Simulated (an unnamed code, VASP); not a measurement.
# Ta in VASP and in the unnamed code

POSCAR

```
Ta
1.0
   -1.6925620000      1.6925620000      1.6925620000
    1.6925620000     -1.6925620000      1.6925620000
    1.6925620000      1.6925620000     -1.6925620000
Ta
1
Direct
    0.0000000000      0.0000000000      0.0000000000
```

Contents of INCAR.step1:

```
SYSTEM = Ta
ALGO = Normal
EDIFF = 1E-4
ENCUT = 520
GGA = PE
ISMEAR = 0
LASPH = .TRUE.
LCHARG = .FALSE.
LREAL = .FALSE.
LWAVE = .TRUE.
NBANDS = 12
NELM = 100
PREC = Accurate
SIGMA = 0.15
```

INCAR.step2

```
SYSTEM = Ta
ALGO = Normal
EDIFF = 1E-7
ENCUT = 520
ISIF = 2
ISMEAR = 0
ISTART = 1
LASPH = .TRUE.
LCHARG = .FALSE.
LMIXTAU = .TRUE.
LREAL = .FALSE.
LWAVE = .FALSE.
METAGGA = R2SCAN
NBANDS = 12
NELM = 100
PREC = Accurate
SIGMA = 0.15
```

Contents of KPOINTS:

```
k-points
0
G
  20 20 20
  0 0 0
```

Input for the unnamed code:

```yaml
crystal:
  lattice:
    - [-1.692562, 1.692562, 1.692562]
    - [1.692562, -1.692562, 1.692562]
    - [1.692562, 1.692562, -1.692562]
  atoms:
    - { symbol: Ta, position: [0.0, 0.0, 0.0] }
basis:
  ecutwfc: 500
kpoints:
  mp_grid: { grid: [20, 20, 20] }
hamiltonian:
  xc: r2scan
scf:
  occupations: { method: gaussian, width: 0.15 }
output:
  forces: true
  stress: true
  eigenvalues: true
```

Change from the starting cell: strain +0.025 along x and y, +0.025 along z, atoms carried along.

Alike in both runs: task single point; functional r2SCAN; k mesh 20 × 20 × 20; occupations gaussian, width 0.15 eV; no spin polarisation.

|  | VASP | unnamed code |
| --- | --- | --- |
| version | VASP 6.6.1 | unnamed code |
| potentials or method | VASP PAW PBE potentials, release 64 (Ta_pv) | scalar-relativistic, plane waves, PAW |
| plane-wave cutoff (eV) | 520 | 500 |
| valence electrons in the cell | 11 | 13 |

```csv
,VASP,unnamed code,unnamed code less VASP
gap on the k mesh at the Fermi level (eV),none,none,-
pressure (GPa),-12.3,-12.7,-0.45
```

VASP's potentials were made for PBE, not for r2SCAN. A gap of «none» marks a metal or a gap that the smearing closes. With one functional, cell and mesh, what is left measures potentials, basis and numerics. VASP's potentials hold 11 valence electrons a cell and the unnamed code's 13, so a difference there can come from the potentials and not from the codes.

Spin-orbit coupling is off throughout.

Run times:

- unnamed code: 7 s of wall time on 1 thread of an Arm Neoverse V1, started by `dft run input.yaml --threads 1 --pin off --max-ram 2560MiB --backend cpu --events-out ev --progress --plain --runs-dir out`.

Each run was timed once on a host shared with other jobs, which can slow it. A run may also have computed things that aren't shown. The unnamed code was a development build.
